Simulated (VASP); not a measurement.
The system is SnO2.

```
Sn O
1.0
     4.73800    0.00000    0.00000
     0.00000    4.73800    0.00000
     0.00000    0.00000    3.18650
Sn O
2 4
Direct
  0.00000 0.00000 0.00000
  0.50000 0.50000 0.50000
  0.30710 0.30710 0.00000
  0.19290 0.80710 0.50000
  0.69290 0.69290 0.00000
  0.80710 0.19290 0.50000
```

* Program: VASP 6.6.1
* Task: relaxation of cell and atoms
* Functional: PBEsol
* Potentials or basis: VASP PAW PBE potentials, release 64 (Sn_d, O)
* Cutoff: 600 eV
* k mesh: 5 × 5 × 7
* Occupations: fermi-dirac, width 0.05 eV
* Spin: no spin polarisation

At the start: pressure 5.2 GPa; volume 11.92 Å³/atom.

**Question.** Where does the relaxation end?

**Answer.** Over 5 steps the energy falls by 5.0 meV/atom and the volume is 12.20 Å³/atom (+2.3 %); space group P4_2/mnm (No. 136, to 0.1 Å) before and after.

Step by step:
| step | energy change (eV) | largest force (eV/Å) | pressure (GPa) | volume (Å³) |
| --- | --- | --- | --- | --- |
| 1 | 0.0000 | 0.2276 | 5.23 | 71.53 |
| 2 | 0.0237 | 0.2177 | -6.25 | 75.63 |
| 3 | -0.0301 | 0.0173 | -0.05 | 73.24 |
| 4 | -0.0301 | 0.0212 | 0.05 | 73.20 |
| 5 | -0.0302 | 0.0063 | 0.06 | 73.20 |

Final structure:
```cif
data_structure
_symmetry_space_group_name_H-M 'P 1'
_symmetry_Int_Tables_number 1
_cell_length_a 4.7704
_cell_length_b 4.7704
_cell_length_c 3.2167
_cell_angle_alpha 90.000
_cell_angle_beta 90.000
_cell_angle_gamma 90.000
_cell_volume 73.20
loop_
_atom_site_label
_atom_site_type_symbol
_atom_site_fract_x
_atom_site_fract_y
_atom_site_fract_z
_atom_site_occupancy
Sn1 Sn 0.00000 0.00000 0.00000 1
Sn2 Sn 0.50000 0.50000 0.50000 1
O1 O 0.30629 0.30629 0.00000 1
O2 O 0.19371 0.80629 0.50000 1
O3 O 0.69371 0.69371 0.00000 1
O4 O 0.80629 0.19371 0.50000 1
```

Caveat: the PAW data sets were made with another functional, which shifts forces and pressure a little.

Timing: the PBEsol cell relaxation behind this (6 atoms in its input) took 8.7 min of wall time on one MPI rank of Intel Xeon 8259CL. Command: `mpirun -np 1 vasp_std > vasp.out`. The host was shared with other jobs, which can slow a run.
